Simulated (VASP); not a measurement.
CdCo2, 3 atoms in the cell. The structure is hexagonal, space group P6/mmm (No. 191). The conventional cell has a = 4.185 Å, b = 4.185 Å, c = 2.775 Å, α = 90.00°, β = 90.00°, γ = 120.00°. Cd (site symmetry 6/mmm) has 2 Cd at 2.78 Å and 12 Co at 2.79 Å within 3.7 Å. Co (site symmetry -6m2) has 5 Co at 2.42 to 2.78 Å and 6 Cd at 2.79 Å within 3.2 Å. 

| Item | Value |
| --- | --- |
| Program | VASP 6.6.1 |
| Task | single point |
| Functional | PBE |
| Potentials or basis | VASP PAW PBE potentials, release 64 (Cd, Co) |
| Cutoff | 520 eV |
| k mesh | 12 × 12 × 16 |
| Occupations | gaussian, width 0.1 eV |
| Spin | collinear spin, ferromagnetic start |
| Starting moments | [0.0, 1.99, 1.99] μB |
| Dipole correction | no |
| Further INCAR settings | ALGO = Fast; EDIFF = 1e-06; NBANDS = 26 |

Potentials or basis: VASP PAW PBE potentials, release 64 (Cd, Co).

The run is started by

```bash
$ cat potpaw_PBE.64/Cd/POTCAR potpaw_PBE.64/Co/POTCAR > POTCAR
$ mpirun -np 1 vasp_std > vasp.out
```

Hardware: 1 thread of Intel Xeon 8481C, on a shared host.

Problem. How long does it take, and how much memory?

Solution. It took 7.7 min on 1 thread of Intel Xeon 8481C, with other jobs on the host, peak memory 0.39 GiB. Counts: scf iterations 15, k points 171.
